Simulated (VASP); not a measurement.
# BAs (I-4m2) in VASP: notebook

Runs on BAs. Level: r2SCAN. Tasks: single point.

Program: VASP 6.6.1. These are calculated values, not measurements. Logs are shortened: lines on timing, memory, paths and dates and some standing lists are left out, and cuts for length are marked.

### Step 1. The cell of the first run

The structure is tetragonal, space group I-4m2 (No. 119). The conventional cell has a = 3.383 Å, b = 3.383 Å, c = 4.975 Å, α = 90.00°, β = 90.00°, γ = 90.00°. Within 2.8 Å of B (site symmetry -4m2) lie 4 As at 2.10 Å. As (site symmetry -4m2) has 4 B at 2.10 Å within 2.8 Å.

### Step 2. Single point, r2SCAN (strain +0.000 along x and y, +0.040 along z)

Contents of POSCAR:

```
BAs
1.0
    0.0000000000      2.3919171962      2.4875938840
    2.3919171962      0.0000000000      2.4875938840
    2.3919171962      2.3919171962      0.0000000000
B As
1 1
Direct
    0.0000000000      0.0000000000      0.0000000000
    0.7500000000      0.7500000000      0.7500000000
```

Contents of INCAR.step1:

```
SYSTEM = BAs
PREC     = Accurate       ! precision mode
ENCUT    = 520            ! plane-wave cutoff, eV
ISMEAR   = 0              ! smearing method
SIGMA    = 0.05           ! smearing width, eV
LREAL    = .False.        ! projectors in reciprocal space
LASPH    = .True.         ! aspherical terms in the spheres
NELM     = 100            ! most SCF steps
NBANDS   = 11             ! bands
GGA      = PE             ! functional
ALGO     = Normal         ! electronic algorithm
EDIFF    = 1E-4           ! SCF threshold, eV
LWAVE    = .True.         ! write WAVECAR
LCHARG   = .False.        ! write CHGCAR
```

Contents of INCAR.step2:

```
SYSTEM = BAs
PREC     = Accurate       ! precision mode
ENCUT    = 520            ! plane-wave cutoff, eV
EDIFF    = 1E-7           ! SCF threshold, eV
ISMEAR   = 0              ! smearing method
SIGMA    = 0.05           ! smearing width, eV
LREAL    = .False.        ! projectors in reciprocal space
LASPH    = .True.         ! aspherical terms in the spheres
NELM     = 100            ! most SCF steps
ALGO     = Normal         ! electronic algorithm
ISIF     = 2              ! what is computed and relaxed
LWAVE    = .False.        ! write WAVECAR
LCHARG   = .False.        ! write CHGCAR
METAGGA  = R2SCAN         ! meta-GGA
LMIXTAU  = .True.       
NBANDS   = 11             ! bands
ISTART   = 1
```

Contents of KPOINTS:

```
Automatic mesh
0
Gamma
  10 10 10
  0 0 0
```

Potentials or basis: VASP PAW PBE potentials, release 64 (B, As).

On the command line:

```sh
cat potpaw_PBE.64/B/POTCAR potpaw_PBE.64/As/POTCAR > POTCAR
cp INCAR.step1 INCAR
mpirun -np 1 vasp_std > vasp.out
cp INCAR.step2 INCAR
mpirun -np 1 vasp_std > vasp.out
```

OUTCAR:

```text
SYSTEM = BAs
   PREC = Accurate
   ENCUT = 520
   EDIFF = 1E-7
   ISMEAR = 0
   LREAL = .False.
   LASPH = .True.
   NELM = 100
   ISIF = 2
   METAGGA = R2SCAN
   ISTART = 1

 ion  position               nearest neighbor table
   1  0.000  0.000  0.000-   2 2.10   2 2.10   2 2.10   2 2.10
   2  0.750  0.750  0.750-   1 2.10   1 2.10   1 2.10   1 2.10

  LATTYP: Found a body centered tetragonal cell.
 ALAT       =     3.3826817389
 C/A-ratio  =     1.4707821048

  Lattice vectors:

 A1 = (  -2.3919171962,   0.0000000000,   2.4875938840)
 A2 = (   2.3919171962,   0.0000000000,   2.4875938840)
 A3 = (   0.0000000000,   2.3919171962,  -2.4875938840)

Analysis of symmetry for initial positions (statically):
=====================================================================
 Subroutine PRICEL returns:
 Original cell was already a primitive cell.

 Routine SETGRP: Setting up the symmetry group for a
 body centered tetragonal supercell.

 Subroutine GETGRP returns: Found  8 space group operations
 (whereof  8 operations were pure point group operations)
 out of a pool of 16 trial point group operations.

The static configuration has the point symmetry D_2d.

Analysis of symmetry for dynamics (positions and initial velocities):
=====================================================================
 Subroutine PRICEL returns:
 Original cell was already a primitive cell.

 Routine SETGRP: Setting up the symmetry group for a
 body centered tetragonal supercell.

 Subroutine GETGRP returns: Found  8 space group operations
 (whereof  8 operations were pure point group operations)
 out of a pool of 16 trial point group operations.

The dynamic configuration has the point symmetry D_2d.

 Subroutine INISYM returns: Found  8 space group operations
 (whereof  8 operations are pure point group operations),
 and found     1 'primitive' translations

----------------------------------------------------------------------------------------

                                     Primitive cell

  volume of cell :      28.4644

  direct lattice vectors                    reciprocal lattice vectors
     0.000000000  2.391917196  2.487593884    -0.209037337  0.209037337  0.200997439
     2.391917196  0.000000000  2.487593884     0.209037337 -0.209037337  0.200997439
     2.391917196  2.391917196  0.000000000     0.209037337  0.209037337 -0.200997439

  length of vectors
     3.450998581  3.450998581  3.382681739     0.357481729  0.357481729  0.357481729

  position of ions in fractional coordinates (direct lattice)
     0.000000000  0.000000000  0.000000000
     0.750000000  0.750000000  0.750000000

  ion indices of the primitive-cell ions
   primitive index   ion index
                 1           1
                 2           2

----------------------------------------------------------------------------------------

 KPOINTS: Automatic mesh

Automatic generation of k-mesh.
 Grid dimensions read from file:
 generate k-points for:   10   10   10

 Generating k-lattice:

  Cartesian coordinates                     Fractional coordinates (reciprocal lattice)
    -0.020903734  0.020903734  0.020099744     0.100000000  0.000000000  0.000000000
     0.020903734 -0.020903734  0.020099744     0.000000000  0.100000000  0.000000000
     0.020903734  0.020903734 -0.020099744    -0.000000000 -0.000000000  0.100000000

  Length of vectors
     0.035748173  0.035748173  0.035748173

  Shift w.r.t. Gamma in fractional coordinates (k-lattice)
     0.000000000  0.000000000  0.000000000

 Subroutine IBZKPT returns following result:
 ===========================================

 Found    102 irreducible k-points:

 Following reciprocal coordinates:
            Coordinates               Weight
  0.000000  0.000000  0.000000      1.000000
  0.100000 -0.000000  0.000000      8.000000
  0.200000 -0.000000  0.000000      8.000000
  0.300000 -0.000000  0.000000      8.000000
  0.400000 -0.000000  0.000000      8.000000
  0.500000 -0.000000  0.000000      4.000000
[... 16 lines left out ...]
  0.300000  0.300000  0.000000      2.000000
  0.400000  0.300000  0.000000      8.000000
 [... further k-points ...]
   k-points           NKPTS =    102   k-points in BZ     NKDIM =    102   number of bands    NBANDS=     11
   number of dos      NEDOS =    301   number of ions     NIONS =      2
   total plane-waves  NPLWV =  21952
   dimension x,y,z NGX =    28 NGY =   28 NGZ =   28
   dimension x,y,z NGXF=    56 NGYF=   56 NGZF=   56
   ions per type =               1   1
   NGX,Y,Z   is equivalent  to a cutoff of  13.49, 13.49, 13.76 a.u.
   NGXF,Y,Z  is equivalent  to a cutoff of  26.98, 26.98, 27.52 a.u.
 SYSTEM =  BAs
   PREC   = accura    normal or accurate (medium, high low for compatibility)
   ISTART =      1    job   : 0-new  1-cont  2-samecut
   ICHARG =      0    charge: 1-file 2-atom 10-const
   ISPIN  =      1    spin polarized calculation?
   LNONCOLLINEAR =      F non collinear calculations
   LSORBIT =      F    spin-orbit coupling
   LASPH  =      T    aspherical Exc in radial PAW
   ENCUT  =  520.0 eV  38.22 Ry    6.18 a.u.   6.42  6.42  6.29*2*pi/ulx,y,z
   NELM   =    100;   NELMIN=  2; NELMDL=  0     # of ELM steps
   EDIFF  = 0.1E-06   stopping-criterion for ELM
   LREAL  =      F    real-space projection
   EDIFFG = 0.1E-05   stopping-criterion for IOM
   NSW    =      0    number of steps for IOM
   IBRION =     -1    ionic relax: 0-MD 1-quasi-New 2-CG
   NFREE  =      0    steps in history (QN), initial steepest desc. (CG)
   ISIF   =      2    stress and relaxation
   ISYM   =      2    0-nonsym 1-usesym 2-fastsym
   POTIM  = 0.5000    time-step for ionic-motion
   TEBEG  =    0.0;   TEEND  =   0.0 temperature during run
   PSTRESS=    0.0 pullay stress
   NELECT =       8.0000    total number of electrons
   NUPDOWN=      -1.0000    fix difference up-down
   EMIN   =  10.00;   EMAX   =-10.00  energy-range for DOS
   EFERMI =   0.00;   METHOD = LEGACY
   ISMEAR =     0;   SIGMA  =   0.05  broadening in eV -4-tet -1-fermi 0-gaus
   EFERMI_NEDOS =   21; number of points for ismear=-14 and -15
   IALGO  =     38    algorithm
   IMIX   =      4    mixing-type and parameters
     AMIX     =   0.40;   BMIX     =  1.00
     AMIX_MAG =   1.60;   BMIX_MAG =  1.00
  volume/ion in A,a.u.               =      14.23        96.04
  Fermi-wavevector in a.u.,A,eV,Ry     =   1.072353  2.026452 15.645882  1.149940
  Thomas-Fermi vector in A             =   2.208120
   LORBIT       =      0    0 simple, 1 ext, 2 COOP (PROOUT), +10 PAW based schemes
   METAGGA = R2SCAN    functional components
   LHFCALC =     F    Hartree Fock is set to
   AEXX    =    0.0000 exact exchange contribution
   IVDW    =     0    specifies the selected vdW correction
   LEPSILON=     F    determine dielectric tensor
   LRPA    =     F    only Hartree local field effects (RPA)
 non-spin polarized calculation
 Gauss-broadening in eV      SIGMA  =   0.05
  energy-cutoff  :      520.00
  volume of cell :       28.46
 maximum number of plane-waves:       787
 NGX is ok and might be reduce to    28

 number of electron       7.9999999 magnetization

 Free energy of the ion-electron system (eV)
  ---------------------------------------------------
  ext. energy  EPLUGINS =         0.00000000
  ---------------------------------------------------
  free energy    TOTEN  =       -22.21956477 eV

  energy without entropy =      -22.21956477  energy(sigma->0) =      -22.21956477

 E-fermi :   5.9651     XC(G=0): -10.9386

 val. band max:        5.6843130947   @ k =   0.0000   0.0000   0.0000
 cond. band min:       6.7948756290   @ k =   0.4000   0.0000   0.4000
 fundamental gap:      1.1105625342
 Fermi energy:         5.9650978863

 k-point     1 :       0.0000    0.0000    0.0000
  band No.  band energies     occupation
      1     -10.2040      2.00000
      2       5.2731      2.00000
      3       5.6843      2.00000
      4       5.6843      2.00000
      5       8.8636      0.00000
      6       8.8636      0.00000
      7       9.1362      0.00000
      8      10.1020      0.00000
      9      15.7026      0.00000
     10      18.2246      0.00000
     11      19.3611      0.00000

 k-point     2 :       0.1000   -0.0000    0.0000
  band No.  band energies     occupation
      1     -10.0381      2.00000
      2       4.0832      2.00000
      3       5.1174      2.00000
      4       5.3887      2.00000
      5       9.0113      0.00000
      6       9.2786      0.00000
      7       9.4978      0.00000
      8      11.0904      0.00000
      9      16.3253      0.00000
     10      17.3768      0.00000
     11      18.2654      0.00000

 k-point     3 :       0.2000   -0.0000    0.0000
  band No.  band energies     occupation
      1      -9.5495      2.00000
      2       1.6904      2.00000
      3       4.4865      2.00000
      4       4.8319      2.00000
      5       8.7726      0.00000
      6      10.0656      0.00000
      7      10.1573      0.00000
      8      12.9229      0.00000
      9      16.7781      0.00000
     10      17.3978      0.00000
     11      17.4522      0.00000

 k-point     4 :       0.3000   -0.0000    0.0000
  band No.  band energies     occupation
      1      -8.7774      2.00000
      2      -0.6290      2.00000
      3       3.9313      2.00000
      4       4.3454      2.00000
      5       8.4621      0.00000
      6      10.5184      0.00000
      7      10.5955      0.00000
      8      14.4175      0.00000
      9      17.1614      0.00000
     10      17.6439      0.00000
     11      17.8469      0.00000

 k-point     5 :       0.4000   -0.0000    0.0000
  band No.  band energies     occupation
      1      -7.8624      2.00000
      2      -2.5152      2.00000
      3       3.5712      2.00000
      4       4.0360      2.00000
      5       8.2479      0.00000
      6      10.5346      0.00000
      7      10.7190      0.00000
      8      15.0031      0.00000
      9      18.0152      0.00000
     10      19.0188      0.00000
     11      19.3906      0.00000
[... 211 lines left out ...]
 k-point    21 :      -0.3000    0.2000    0.0000
  band No.  band energies     occupation
      1      -7.6058      2.00000
      2      -1.7712      2.00000
      3       0.6984      2.00000
      4       3.8233      2.00000
      5       9.6126      0.00000
      6      11.7041      0.00000
      7      11.7697      0.00000
      8      13.8589      0.00000
      9      16.7470      0.00000
     10      18.3608      0.00000
     11      21.2253      0.00000

 k-point    22 :      -0.2000    0.2000    0.0000
  band No.  band energies     occupation
      1      -8.4766      2.00000
      2      -0.1884      2.00000
      3       1.2900      2.00000
      4       4.4747      2.00000
      5       9.9173      0.00000
      6      10.8038      0.00000
      7      11.4817      0.00000
      8      12.8154      0.00000
      9      16.0204      0.00000
     10      18.7576      0.00000
     11      20.2761      0.00000

 k-point    23 :       0.3000    0.3000    0.0000
  band No.  band energies     occupation
      1      -8.3617      2.00000
      2      -0.1690      2.00000
      3       2.5451      2.00000
      4       2.5451      2.00000
      5       7.5032      0.00000
      6       9.6234      0.00000
      7      14.2200      0.00000
      8      14.2200      0.00000
      9      16.6173      0.00000
     10      20.7736      0.00000
     11      21.4497      0.00000

 k-point    24 :       0.4000    0.3000    0.0000
  band No.  band energies     occupation
      1      -7.6540      2.00000
      2      -1.3631      2.00000
      3       1.6819      2.00000
      4       2.2613      2.00000
      5       7.8222      0.00000
      6       9.4753      0.00000
      7      14.5658      0.00000
      8      14.9150      0.00000
      9      17.8339      0.00000
     10      21.5128      0.00000
     11      22.0599      0.00000

 [... further k-points ...]

------------------------ aborting loop because EDIFF is reached ----------------------------------------

  FORCE on cell =-STRESS in cart. coord.  units (eV):
  Direction    XX          YY          ZZ          XY          YZ          ZX
  --------------------------------------------------------------------------------------
  -------------------------------------------------------------------------------------
  Total       -0.3511041     -0.3511041     -1.9256691      0.0000000      0.0000000      0.0000000
  in kB      -19.7626310    -19.7626310   -108.3903174      0.0000000      0.0000000      0.0000000
  external PRESSURE =     -49.3051931 kB  Pullay stress =       0.0000000 kB

 VOLUME and BASIS-vectors are now :
 -----------------------------------------------------------------------------
  energy-cutoff  :      520.00
  volume of cell :       28.46
      direct lattice vectors                 reciprocal lattice vectors
     0.000000000  2.391917196  2.487593884    -0.209037337  0.209037337  0.200997439
     2.391917196  0.000000000  2.487593884     0.209037337 -0.209037337  0.200997439
     2.391917196  2.391917196  0.000000000     0.209037337  0.209037337 -0.200997439

 POSITION                                       TOTAL-FORCE (eV/Angst)
 -----------------------------------------------------------------------------------
      0.00000      0.00000      0.00000         0.000000      0.000000      0.000000
      3.58788      3.58788      3.73139        -0.000000     -0.000000      0.000000
 -----------------------------------------------------------------------------------
    total drift:                                0.000000      0.000000     -0.000000

  FREE ENERGIE OF THE ION-ELECTRON SYSTEM (eV)
  ---------------------------------------------------
  free  energy   TOTEN  =       -22.2195647730 eV

  energy  without entropy=      -22.2195647730  energy(sigma->0) =      -22.21956477
```

Run time: 2.1 min. Hardware: 1 thread of AMD EPYC 7R13 (Zen 3), shared host; peak memory 0.16 GiB.

Results:

| Item | Value |
| --- | --- |
| Free energy | -22.2196 eV |
| Pressure | -4.9 GPa |
| Band gap on the k mesh | 1.11 eV (least direct gap 3.18 eV) |

Stress tensor (GPa, compression positive):
```
 -1.98   0.00   0.00
  0.00  -1.98   0.00
  0.00   0.00 -10.84
```

Caveat: the cell differs from its parent crystal (strain +0.000 along x and y, +0.040 along z); the stress differs along the axes, from -11 to -2 GPa; the PAW data sets were made with another functional, which shifts forces and pressure a little. A k mesh can miss the band edges.

(Part 1 of 2 ends here.)
